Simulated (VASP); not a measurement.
# H14SO6 in VASP: notebook, part 2 of 2

VASP 6.6.1.

## (3) Single point, PBE+D3(BJ)

The input, INCAR:

```
  PREC = Accurate
  ENCUT = 520
  EDIFF = 1E-6
  ISMEAR = -1
  SIGMA = 0.02
  LREAL = False
  LASPH = True
  NELM = 120
  ALGO = Normal
  ISIF = 2
  LWAVE = False
  LCHARG = False
  GGA = PE
  IVDW = 12
  NBANDS = 44
  GGA_COMPAT = False
```

The input, KPOINTS:

```
regular mesh
0
Gamma
  1 1 1
```

The input, POSCAR:

```
H14SO6
1.0
    6.4150690000      0.0000000000      0.0000000000
    0.0000000000      6.4150690000      0.0000000000
    0.0000000000      0.0000000000      6.4150690000
O H S
6 14 1
Direct
    0.9145186123     -0.0190644871      0.5281938511
    0.3258733460      0.8611131073      0.9517434653
    0.6427678331      0.7153469433      0.7061030832
    0.8897955735      0.4283196330     -0.0355101403
    0.1104586716      0.6938350936      0.2853125976
    0.1908942834      0.5305009190      0.6606008447
    1.0213452108      0.0584093484      0.5937894043
    0.9728656075     -0.0776764833      0.3937759672
    0.4448120511      0.7956110838      0.8742852181
    0.3673226274      1.0078613340      0.9608782072
    0.6019264953      0.6274601255      0.5861667271
    0.7681600931      0.7919945990      0.6572493608
    0.8176841122      0.5662292954     -0.0615114194
    0.9760923850      0.4783113011      0.0824620904
    0.2149626138      0.7369523227      0.1811827745
    0.1461870480      0.6011314921      0.4074469035
    0.2008863817      0.6466493190      0.7547073929
    0.0864215178      0.4565032738      0.7404908661
    0.6629702658      0.1533888412      0.3860285836
    0.4112348597      0.2869961336      0.5030811048
    0.5008519784      0.2806516968      0.3187650827
```

Potentials or basis: VASP PAW PBE potentials, release 64 (O, H, S).

On the command line:

```
$ cat potpaw_PBE.64/O/POTCAR potpaw_PBE.64/H/POTCAR potpaw_PBE.64/S/POTCAR > POTCAR
$ mpirun -np 1 vasp_gam > vasp.out
```

OUTCAR:

```text
PREC = Accurate
   ENCUT = 520
   EDIFF = 1E-6
   ISMEAR = -1
   LREAL = False
   LASPH = True
   NELM = 120
   ISIF = 2
   GGA = PE
   IVDW = 12
 IVDW          = 12

 ion  position               nearest neighbor table
   1  0.915  0.981  0.528-   7 0.95   8 1.01
   2  0.326  0.861  0.952-  10 0.98   9 1.00
   3  0.643  0.715  0.706-  11 0.99  12 0.99
   4  0.890  0.428  0.964-  14 0.99  13 1.01
   5  0.110  0.694  0.285-  15 0.99  16 1.01
   6  0.191  0.531  0.661-  17 0.96  18 0.97
   7  0.021  0.058  0.594-   1 0.95
   8  0.973  0.922  0.394-   1 1.01
   9  0.445  0.796  0.874-   2 1.00
  10  0.367  0.008  0.961-   2 0.98
  11  0.602  0.627  0.586-   3 0.99
  12  0.768  0.792  0.657-   3 0.99
  13  0.818  0.566  0.938-   4 1.01
  14  0.976  0.478  0.082-   4 0.99
  15  0.215  0.737  0.181-   5 0.99
  16  0.146  0.601  0.407-   5 1.01
  17  0.201  0.647  0.755-   6 0.96
  18  0.086  0.457  0.740-   6 0.97
  19  0.663  0.153  0.386-  21 1.39
  20  0.411  0.287  0.503-  21 1.32
  21  0.501  0.281  0.319-  20 1.32  19 1.39

  LATTYP: Found a simple cubic cell.
 ALAT       =     6.4150690000

  Lattice vectors:

 A1 = (   6.4150690000,   0.0000000000,   0.0000000000)
 A2 = (   0.0000000000,   6.4150690000,   0.0000000000)
 A3 = (   0.0000000000,   0.0000000000,   6.4150690000)

Analysis of symmetry for initial positions (statically):
=====================================================================
 Subroutine PRICEL returns:
 Original cell was already a primitive cell.

 Routine SETGRP: Setting up the symmetry group for a
 simple cubic supercell.

 Subroutine GETGRP returns: Found  1 space group operations
 (whereof  1 operations were pure point group operations)
 out of a pool of 48 trial point group operations.

The static configuration has the point symmetry C_1 .

Analysis of symmetry for dynamics (positions and initial velocities):
=====================================================================
 Subroutine PRICEL returns:
[... 148 lines left out ...]
   GGA     = PE    functional components
   LHFCALC =     F    Hartree Fock is set to
   AEXX    =    0.0000 exact exchange contribution
   IVDW    =    12    specifies the selected vdW correction
   LEPSILON=     F    determine dielectric tensor
   LRPA    =     F    only Hartree local field effects (RPA)
 non-spin polarized calculation
  energy-cutoff  :      520.00
  volume of cell :      264.00
 maximum number of plane-waves:      3562
 NGX is ok and might be reduce to    48
   NGX = 23   NGY = 23   NGZ = 23

 number of electron      56.0000020 magnetization

 Free energy of the ion-electron system (eV)
  ---------------------------------------------------
  ext. energy  EPLUGINS =         0.00000000
  ---------------------------------------------------
  free energy    TOTEN  =       -98.64398918 eV

  energy without entropy =      -98.64398918  energy(sigma->0) =      -98.64398918

 E-fermi :  -2.6247     XC(G=0):  -6.2617

 val. band max:       -3.1180904370   @ k =   0.0000   0.0000   0.0000
 cond. band min:       0.7468834744   @ k =   0.0000   0.0000   0.0000
 fundamental gap:      3.8649739113
 Fermi energy:        -2.6247222938

 k-point     1 :       0.0000    0.0000    0.0000
  band No.  band energies     occupation
      1     -22.8896      2.00000
      2     -22.6039      2.00000
      3     -22.4147      2.00000
      4     -22.1030      2.00000
      5     -21.8392      2.00000
      6     -21.4354      2.00000
[... 32 lines left out ...]
     39       6.3334      0.00000
     40       6.6830      0.00000
 [bands above 40 left out]

------------------------ aborting loop because EDIFF is reached ----------------------------------------

 Edisp (eV)   -0.69747

 E8    (eV) :    -0.1533

  FORCE on cell =-STRESS in cart. coord.  units (eV):
  Direction    XX          YY          ZZ          XY          YZ          ZX
  --------------------------------------------------------------------------------------
  -------------------------------------------------------------------------------------
  Total       0.81966    -1.73570    -1.68962     1.61652     0.08725    -0.30653
  in kB       4.97440   -10.53369   -10.25404     9.81041     0.52949    -1.86028
  external pressure =       -5.27 kB  Pullay stress =        0.00 kB

 VOLUME and BASIS-vectors are now :
 -----------------------------------------------------------------------------
  energy-cutoff  :      520.00
  volume of cell :      264.00
      direct lattice vectors                 reciprocal lattice vectors
     6.415069000  0.000000000  0.000000000     0.155882969  0.000000000  0.000000000
     0.000000000  6.415069000  0.000000000     0.000000000  0.155882969  0.000000000
     0.000000000  0.000000000  6.415069000     0.000000000  0.000000000  0.155882969

 POSITION                                       TOTAL-FORCE (eV/Angst)
 -----------------------------------------------------------------------------------
      5.86670      6.29277      3.38840        -1.067161     -0.725061     -1.416638
      2.09050      5.52410      6.10550         0.387134     -0.067756     -0.284565
      4.12340      4.58900      4.52970         0.022474     -0.488293     -0.307406
      5.70810      2.74770      6.18727        -0.040445      1.716185      0.229600
      0.70860      4.45100      1.83030        -0.977517     -0.241861     -0.152498
      1.22460      3.40320      4.23780         0.264919     -0.519226     -0.422340
[... 13 lines left out ...]
      2.63810      1.84110      3.22730        -0.375953     -0.059996      0.808520
      3.21300      1.80040      2.04490         1.010341     -0.298557     -0.652863
 -----------------------------------------------------------------------------------
    total drift:                               -0.000691     -0.001492      0.000134

  FREE ENERGIE OF THE ION-ELECTRON SYSTEM (eV)
  ---------------------------------------------------
  free  energy   TOTEN  =       -99.3414621613 eV

  energy  without entropy=      -99.3414621613  energy(sigma->0) =      -99.34146216
```

stdout:

```text
POSCAR found type information on POSCAR O H S
 POSCAR found :  3 types and      21 ions
 scaLAPACK will be used
 -----------------------------------------------------------------------------
|                                                                             |
|                                                                             |
|     You have a (more or less) 'large supercell' and for larger cells it     |
|     might be more efficient to use real-space projection operators.         |
|     Therefore, try LREAL= Auto in the INCAR file.                           |
|     Mind: For very accurate calculation, you might also keep the            |
|     reciprocal projection scheme (i.e. LREAL=.FALSE.).                      |
|                                                                             |
 -----------------------------------------------------------------------------

 LDA part: xc-table for (Slater+PW92), standard interpolation
 POSCAR, INCAR and KPOINTS ok, starting setup
 FFT: planning ... GRIDC
 FFT: planning ... GRID_SOFT
 FFT: planning ... GRID
 WAVECAR not read
 entering main loop
```

It took 22 s on 1 thread of Intel Xeon 8481C, shared host; peak memory 0.31 GiB.

Results:

| Item | Value |
| --- | --- |
| Free energy | -99.3415 eV |
| Pressure | -0.5 GPa |
| Largest force | 1.916 eV/Å |
| Dispersion energy per atom | -0.033 eV |

Forces in eV/Å, atoms in the order of the input:
```
O   -1.067 -0.725 -1.417
O    0.387 -0.068 -0.285
O    0.022 -0.488 -0.307
O   -0.040  1.716  0.230
O   -0.978 -0.242 -0.152
O    0.265 -0.519 -0.422
H    1.087  0.667  0.538
H    0.133 -0.162  1.042
H   -0.020  0.258  0.064
H   -0.222 -0.251  0.208
H    0.093  0.173  0.529
H   -0.239  0.384 -0.139
H    0.006 -1.431 -0.384
H    0.050 -0.369  0.121
H    0.410 -0.277  0.420
H    0.478  0.882 -0.610
H    0.510  1.235  0.177
H   -0.952 -0.897  0.348
H   -0.557  0.472 -0.115
H   -0.376 -0.060  0.809
S    1.010 -0.299 -0.653
```

Caveat: the k points lie up to 0.98 Å⁻¹ apart, too coarse for converged energies, forces and pressures; the atoms stand as in a frame of molecular dynamics.
